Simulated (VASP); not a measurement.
## Mn: single point with RPBE

The system is Mn.

```
Mn
1.0
     2.33278    0.00000    0.00000
     0.00000    2.33278    0.00000
     0.00000    0.00000    2.33278
Mn
1
Direct
  0.00000 0.00000 0.00000
```

This cell differs from its parent crystal: volume scaled by 1.04.

```yaml
Program: VASP 6.6.1
Task: single point
Functional: RPBE
Potentials_or_basis: VASP PAW PBE potentials, release 64 (Mn_pv)
Cutoff: 520 eV
k_mesh: 15 × 15 × 15
Occupations: fermi-dirac, width 0.1 eV
Spin: no spin polarisation
Dipole_correction: no
Further_INCAR_settings: ALGO = Normal; EDIFF = 1e-06; NBANDS = 12
```

```
Pressure : -6.9 GPa
```

Levels at points of the mesh, in eV from the Fermi level:
```
           k point  band 3  band 4  band 5  band 6  band 7  band 8  band 9  band 10
(0.00, 0.00, 0.00)  -47.82   -7.71   -3.39   -3.39    1.50    1.50    1.50    19.57
```

Run time: 13 s on 1 thread of Intel(R) Xeon(R) Platinum 8259CL CPU @ 2.50GHz (Skylake/Cascade Lake), with other jobs on the host, peak memory 0.13 GiB.

Caveat: the PAW data sets were made with another functional, which shifts forces and pressure a little; the run has no spin polarisation. Spin polarisation is off, so any magnetic state and its effect on volume and gap are missing.
